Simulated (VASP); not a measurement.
Write the native input for VASP 6.6.1 that does the following.

```yaml
Task: single point
Functional: PBE
Potentials_or_basis: VASP PAW PBE potentials, release 64 (La)
Cutoff: 520 eV
k_mesh: 15 × 15 × 15
Occupations: fermi-dirac, width 0.05 eV
Spin: no spin polarisation
Dipole_correction: no
Further_INCAR_settings: ALGO = Normal; EDIFF = 1e-07; NBANDS = 18
```

The structure of La lies in POSCAR:

```
La
1.0
   -2.5573568575      2.5573568575      1.4611702251
    2.5573568575     -2.5573568575      1.4611702251
    2.5573568575      2.5573568575     -1.4611702251
La
2
Direct
   -0.3750000000     -0.1250000000     -0.2500000000
    0.3750000000      0.1250000000      0.2500000000
```

These files were run (other wordings do the same):

INCAR

```
SYSTEM = La
ALGO     = Normal         ! electronic algorithm
EDIFF    = 1E-7           ! SCF threshold, eV
ENCUT    = 520            ! plane-wave cutoff, eV
GGA      = PE             ! functional
ISIF     = 2              ! what is computed and relaxed
ISMEAR   = -1             ! smearing method
LASPH    = .True.         ! aspherical terms in the spheres
LCHARG   = .True.         ! write CHGCAR
LELF     = .True.         ! ELF
LREAL    = .False.        ! projectors in reciprocal space
LVHAR    = .True.       
LWAVE    = .False.        ! write WAVECAR
NBANDS   = 18             ! bands
NELM     = 80             ! most SCF steps
PREC     = Accurate       ! precision mode
SIGMA    = 0.05           ! smearing width, eV
```

KPOINTS

```
k-points
0
Gamma
  15 15 15
  0 0 0
```

Potentials or basis: VASP PAW PBE potentials, release 64 (La).

Launch:

```console
$ cat potpaw_PBE.64/La/POTCAR > POTCAR
$ mpirun -np 1 vasp_std > vasp.out
```

Results of the run:

```json
{
 "Pressure": "65.0 GPa",
 "Band gap on the k mesh": "zero (bands 11 and 12 overlap by 2.81 eV)"
}
```

Caveat: the cell stands under pressure; spin-orbit coupling is left out, which moves the levels of the heavy elements.

Run time: 2.2 min on 1 thread of Intel(R) Xeon(R) 6975P-C (Granite Rapids), on a shared host, peak memory 0.34 GiB.
